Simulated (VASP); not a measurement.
# KF in VASP: notebook, part 2 of 2

VASP 6.6.1. Earlier steps stand in the parts before.

## Step 4: Single point, PBE (uniaxial x strain +4.0%)

INCAR

```
SYSTEM = KF
  PREC = Accurate
  ENCUT = 520
  EDIFF = 1E-6
  ISMEAR = -1
  SIGMA = 0.02
  LREAL = .False.
  LASPH = .True.
  NELM = 100
  ALGO = Normal
  ISIF = 2
  LWAVE = .False.
  LCHARG = .False.
  GGA = PE
  NBANDS = 24
```

KPOINTS

```
regular mesh
0
Gamma
  6 6 6
  0 0 0
```

POSCAR

```
KF
1.0
    4.6644023058      0.0000000000      0.0000000000
   -2.3322011529      3.8841258561      0.0000000000
    0.0000000000      0.0000000000      5.2712956397
K F
2 2
Direct
    0.3297951940      0.6595903880     -0.0625000000
    0.6702048060      0.3404096120      0.4375000000
    0.3308253212      0.6616506424      0.4375000000
    0.6691746788      0.3383493576      0.9375000000
```

Potentials or basis: VASP PAW PBE potentials, release 64 (K_sv, F).

Launch:

```sh
$ cat potpaw_PBE.64/K_sv/POTCAR potpaw_PBE.64/F/POTCAR > POTCAR
$ mpirun -np 1 vasp_std > vasp.out
```

OUTCAR:

```text
SYSTEM = KF
   PREC = Accurate
   ENCUT = 520
   EDIFF = 1E-6
   ISMEAR = -1
   LREAL = .False.
   LASPH = .True.
   NELM = 100
   ISIF = 2
   GGA = PE

 ion  position               nearest neighbor table
   1  0.330  0.660  0.938-   3 2.64   3 2.64   4 2.64   4 2.64   4 2.64   2 3.73   2 3.73   2 3.73
                             2 3.73   2 3.73   2 3.73
   2  0.670  0.340  0.438-   4 2.64   4 2.64   3 2.64   3 2.64   3 2.64   1 3.73   1 3.73   1 3.73
                             1 3.73   1 3.73   1 3.73
   3  0.331  0.662  0.438-   1 2.64   1 2.64   2 2.64   2 2.64   2 2.64
   4  0.669  0.338  0.938-   2 2.64   2 2.64   1 2.64   1 2.64   1 2.64

  Warning from LATTYP: Monoclinic adjustment (A1->A3, A2->A1, A3->A2)!
  LATTYP: Found a base centered orthorhombic cell.
 ALAT       =     4.6644023058
 B/A-ratio  =     1.6654334688
 C/A-ratio  =     1.1301117044

  Lattice vectors:

 A1 = (   2.3322011529,  -3.8841258561,   0.0000000000)
 A2 = (   2.3322011529,   3.8841258561,   0.0000000000)
 A3 = (   0.0000000000,   0.0000000000,   5.2712956397)

Analysis of symmetry for initial positions (statically):
=====================================================================
 Subroutine PRICEL returns:
 Original cell was already a primitive cell.

[... 178 lines left out ...]
 cond. band min:       1.8318530582   @ k =   0.0000   0.0000   0.0000
 fundamental gap:      5.2216106621
 Fermi energy:        -2.9671337084

 k-point     1 :       0.0000    0.0000    0.0000
  band No.  band energies     occupation
      1     -29.7111      2.00000
      2     -29.6120      2.00000
      3     -22.0677      2.00000
      4     -22.0517      2.00000
      5     -13.4447      2.00000
      6     -13.2706      2.00000
[... 637 lines left out ...]
     23       7.9518      0.00000
     24       8.3758      0.00000

 [... further k-points ...]

------------------------ aborting loop because EDIFF is reached ----------------------------------------

  FORCE on cell =-STRESS in cart. coord.  units (eV):
  Direction    XX          YY          ZZ          XY          YZ          ZX
  --------------------------------------------------------------------------------------
  -------------------------------------------------------------------------------------
  Total       -0.1249200     -0.0049133      0.6092370      0.0000000     -0.0000000      0.0000000
  in kB       -2.0957326     -0.0824281     10.2209242      0.0000000     -0.0000000      0.0000000
  external PRESSURE =       2.6809212 kB  Pullay stress =       0.0000000 kB

 VOLUME and BASIS-vectors are now :
 -----------------------------------------------------------------------------
  energy-cutoff  :      520.00
  volume of cell :       95.50
      direct lattice vectors                 reciprocal lattice vectors
     4.664402306  0.000000000  0.000000000     0.214389741  0.128729093  0.000000000
    -2.332201153  3.884125856  0.000000000     0.000000000  0.257458187  0.000000000
     0.000000000  0.000000000  5.271295640     0.000000000  0.000000000  0.189706681

 POSITION                                       TOTAL-FORCE (eV/Angst)
 -----------------------------------------------------------------------------------
      0.00000      2.56193      4.94184         0.000000     -0.002523      0.000000
      2.33220      1.32219      2.30619        -0.000000      0.002523      0.000000
      0.00000      2.56993      2.30619         0.000000     -0.003918     -0.000000
      2.33220      1.31419      4.94184         0.000000      0.003918     -0.000000
 -----------------------------------------------------------------------------------
    total drift:                               -0.000000      0.000000     -0.000000

  FREE ENERGIE OF THE ION-ELECTRON SYSTEM (eV)
  ---------------------------------------------------
  free  energy   TOTEN  =       -16.4486715090 eV

  energy  without entropy=      -16.4486715090  energy(sigma->0) =      -16.44867151
```

stdout:

```text
POSCAR found type information on POSCAR K F
 POSCAR found :  2 types and       4 ions
 scaLAPACK will be used
 LDA part: xc-table for (Slater+PW92), standard interpolation
 POSCAR, INCAR and KPOINTS ok, starting setup
 FFT: planning ... GRIDC
 FFT: planning ... GRID_SOFT
 FFT: planning ... GRID
 WAVECAR not read
 entering main loop
```

Run time: 59 s. Hardware: 1 thread of Intel Xeon Platinum 8488C (Sapphire Rapids), shared host; peak memory 0.27 GiB.

What came out:

* Free energy: -16.4487 eV
* Pressure: 0.3 GPa
* Largest force: 0.004 eV/Å
* Band gap on the k mesh: 5.22 eV

Forces in eV/Å, atoms in the order of the input:
```
K    0.000 -0.003  0.000
K    0.000  0.003  0.000
F    0.000 -0.004  0.000
F    0.000  0.004  0.000
```

Caveat: the cell differs from its parent crystal (uniaxial x strain +4.0%); the structure was generated, so it needn't be the stable form of KF.

## Step 5: Single point, r2SCAN (uniaxial x strain +4.0%)

POSCAR is that of step 4.

INCAR.step1

```
SYSTEM = KF
PREC = Accurate
ENCUT = 520
ISMEAR = 0
SIGMA = 0.01
LREAL = .FALSE.
LASPH = .TRUE.
NELM = 100
NBANDS = 24
GGA = PE
ALGO = Normal
EDIFF = 1E-4
LWAVE = .TRUE.
LCHARG = .FALSE.
```

INCAR.step2

```
SYSTEM = KF
PREC = Accurate
ENCUT = 520
EDIFF = 1E-6
ISMEAR = 0
SIGMA = 0.01
LREAL = .FALSE.
LASPH = .TRUE.
NELM = 100
ALGO = Normal
ISIF = 2
LWAVE = .FALSE.
LCHARG = .TRUE.
METAGGA = R2SCAN
LMIXTAU = .TRUE.
LELF = .TRUE.
LVHAR = .TRUE.
NBANDS = 24
ISTART = 1
```

KPOINTS

```
regular mesh
0
G
  6 6 6
  0 0 0
```

Launch:

```sh
$ cat potpaw_PBE.64/K_sv/POTCAR potpaw_PBE.64/F/POTCAR > POTCAR
$ cp INCAR.step1 INCAR
$ mpirun -np 1 vasp_std > vasp.out
$ cp INCAR.step2 INCAR
$ mpirun -np 1 vasp_std > vasp.out
```

It took 3.3 min on 1 thread of Intel Xeon Platinum 8488C (Sapphire Rapids), shared host; peak memory 0.28 GiB.

It converged, with:

* Free energy: -29.6895 eV
* Pressure: -0.9 GPa
* Band gap on the k mesh: 5.82 eV

Stress tensor (GPa, compression positive):
```
-1.30  0.00  0.00
 0.00 -1.06  0.00
 0.00  0.00 -0.44
```

Levels at points of the mesh, in eV from the valence-band top:
```
           k point  band 12  band 13  band 14  band 15  band 16  band 17  band 18  band 19  band 20  band 21
(0.00, 0.00, 0.00)    -0.30    -0.29    -0.29    -0.16     0.00     5.82    10.60    11.03    11.21    11.21
(0.50, 0.00, 0.00)    -0.33    -0.21    -0.13    -0.13    -0.08     7.61     9.44     9.64    10.30    11.63
(0.00, 0.50, 0.00)    -0.31    -0.21    -0.12    -0.12    -0.08     7.70     9.34     9.84    10.08    11.69
(0.00, 0.00, 0.50)    -0.47    -0.32    -0.32    -0.32    -0.32     7.43     7.43    11.38    11.38    11.63
(0.50, 0.00, 0.50)    -0.61    -0.30    -0.30    -0.20    -0.20     8.40     8.40    11.15    11.15    11.72
(0.00, 0.50, 0.50)    -0.59    -0.29    -0.29    -0.20    -0.20     8.45     8.45    11.39    11.39    11.50
```

Caveat: the cell differs from its parent crystal (uniaxial x strain +4.0%); the structure was generated, so it needn't be the stable form of KF; the PAW data sets were made with another functional, which shifts forces and pressure a little. A k mesh can miss the band edges.

## Step 6: The runs side by side

```tsv
level	cell	smearing	gap on the mesh (eV)	pressure (GPa)
r2SCAN	a = 4.440, b = 4.440, c = 5.296 Å, angles 90.0, 90.0, 120.0°, 4 atoms, atomic positions A	gaussian 0.01 eV	6.02	0.4
r2SCAN	a = 4.485, b = 4.485, c = 5.271 Å, angles 90.0, 90.0, 120.0°, 4 atoms, atomic positions A	gaussian 0.01 eV	5.95	0.0
PBE	a = 4.664, b = 4.531, c = 5.271 Å, angles 90.0, 90.0, 121.0°, 4 atoms, atomic positions B	fermi-dirac 0.02 eV	5.22	0.3
r2SCAN	a = 4.664, b = 4.531, c = 5.271 Å, angles 90.0, 90.0, 121.0°, 4 atoms, atomic positions B	gaussian 0.01 eV	5.82	-0.9
```

Alike in all rows: task single point; potentials or basis VASP PAW PBE potentials, release 64 (K_sv, F); no spin polarisation; k mesh 6 × 6 × 6; cutoff (eV) 520.

Caveats: the structure was generated, so it needn't be the stable form of KF; the PAW data sets were made with another functional, which shifts forces and pressure a little (at least some runs).

Absolute energies hang on the potentials; compare differences alone.
